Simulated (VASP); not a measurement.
# Ti6SiO16 (a cell with a defect): single point with PBE

The system is Ti6SiO16 (a cell with a defect).

```xyz
23
Lattice="4.6435 4.6435 0.0000 -4.6435 4.6435 0.0000 0.0000 0.0000 5.9274" Properties=species:S:1:pos:R:3 pbc="T T T"
Ti   -2.3447    2.4241    0.4076
Ti    2.3537    1.6490   -0.2499
Ti   -0.1607   -0.3598    1.1520
Ti   -1.9572    3.4929    3.4566
Ti    1.7971    4.7740    4.4631
Ti   -0.1713   -0.2832    4.0598
O    -1.3036    2.6960    1.7960
O     3.3425    3.0359    0.8028
O    -1.2389    0.6848   -0.5167
O    -1.0728    5.2583    0.4919
O    -3.5914    3.6254   -0.1846
O     1.0865    4.2255    0.3056
O     0.9380    1.2967    0.7263
O     1.1194    6.2833    1.5916
O    -1.0706    3.0801    4.8742
O     3.1823    3.0350    4.2803
O    -1.1146    0.3685    2.6918
O    -0.8231    4.8486    2.7992
O    -3.7627    3.6413    2.5747
O     1.2553    4.0126    2.8646
O     1.7438    0.5704    4.1276
O     1.5187    6.5109    4.3549
Si    0.2678    4.8631    7.5452
```

```json
{
  "Program": "VASP 6.6.1",
  "Task": "single point",
  "Functional": "PBE",
  "Potentials or basis": "VASP PAW PBE potentials, release 64 (Ti_sv, O, Si)",
  "Cutoff": "520 eV",
  "k mesh": "1 × 1 × 1",
  "Occupations": "fermi-dirac, width 0.01 eV",
  "Spin": "no spin polarisation",
  "Dipole correction": "no",
  "Charge": "-4",
  "Further INCAR settings": "ALGO = Normal; EDIFF = 1e-06; NBANDS = 103; NELECT = 176.0"
}
```

| Property | Result |
| --- | --- |
| Largest force | 2.648 eV/Å |

Forces in eV/Å, atoms in the order of the input:
```
Ti   0.137 -1.031 -1.348
Ti   1.062  0.407  0.465
Ti  -0.676  1.115  0.450
Ti  -0.055  2.137 -1.305
Ti  -1.387 -2.083 -0.271
Ti   0.884 -0.690 -0.534
O    0.860  0.716  0.590
O   -0.328 -0.309  0.395
O    0.832  0.098  0.889
O   -0.135 -0.218 -0.551
O    0.079 -0.126  0.899
O    0.418 -0.792 -2.492
O   -0.268  0.289  0.433
O   -0.608 -1.388 -0.831
O    0.683  0.063  0.391
O    0.017  0.104  0.582
O    0.253  0.860  0.470
O   -1.996  0.588  1.422
O   -0.332  0.775  0.654
O    0.081  0.053  0.408
O   -0.340  0.383  0.694
O   -0.346 -0.919 -0.744
Si   1.164 -0.032 -0.665
```

Levels at points of the mesh, in eV from the Fermi level:
```csv
k point,band 84,band 85,band 86,band 87,band 88,band 89,band 90,band 91,band 92,band 93
"(0.00, 0.00, 0.00)",-1.38,-1.17,-1.12,-0.99,-0.42,1.31,1.61,1.74,2.12,2.28
```

Run time: 66 s on 1 thread of Intel Xeon 8481C (shared host), peak memory 0.32 GiB.

Caveat: the k points lie up to 1.06 Å⁻¹ apart, too coarse for converged energies, forces and pressures; the cell carries a net charge on a neutralising background, which shifts energy and pressure; the cell is charged against a uniform background, so pressure and absolute levels hang on convention.
